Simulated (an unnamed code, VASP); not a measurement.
# Two plane-wave programs on SnO2

```
Sn O
1.0
     4.61776    0.00000    0.00000
     0.00000    4.61776    0.00000
     0.00000    0.00000    3.10408
Sn O
2 4
Direct
  0.00000 0.00000 0.00000
  0.50000 0.50000 0.50000
  0.30411 0.30411 0.00000
  0.19589 0.80411 0.50000
  0.80411 0.19589 0.50000
  0.69589 0.69589 0.00000
```

Change from the starting cell: hydrostatic strain -3.0%.

Alike in both runs: task single point; functional r2SCAN; k mesh 6 × 6 × 8; no spin polarisation.

|  | VASP | unnamed code |
| --- | --- | --- |
| version | VASP 6.6.1 | unnamed code |
| potentials or method | VASP PAW PBE potentials, release 64 (Sn_d, O) | plane waves, PAW |
| plane-wave cutoff (eV) | 520 | 500 |
| occupations | gaussian, width 0.01 eV | fixed |
| valence electrons in the cell | 52 | 52 |

|  | VASP | unnamed code | unnamed code less VASP |
| --- | --- | --- | --- |
| gap on the k mesh at the Fermi level (eV) | 2.92 | 2.89 | -0.039 |
| pressure (GPa) | 25.7 | 24.0 | -1.64 |
| traceless stress, the component that is largest in VASP (GPa) | 3.90 | 3.50 | -0.407 |
| rms of the force components (eV/Å) | 0.012 | 0.000 | -0.0118 |

VASP's potentials were made for PBE, not for r2SCAN. Atom by atom the forces differ by 0.012 eV/Å (rms over components).

Cost of the runs:

|  | VASP | unnamed code |
| --- | --- | --- |
| wall time | not given | 6.3 s |
| run on | 1 core | 2 threads |
| processor | Intel Xeon 6975P-C (Granite Rapids) | AMD EPYC 7R13 (Zen 3) |
| launch command | `mpirun -np 1 vasp_std > vasp.out` | `dft run input.yaml --threads 2 --pin off --max-ram 20275MiB --backend cpu --events-out ev --progress --plain --runs-dir out` |

Each time is that of a single run on a shared host, so it is rough. A time includes anything else that the run computed. The unnamed code was a development build.
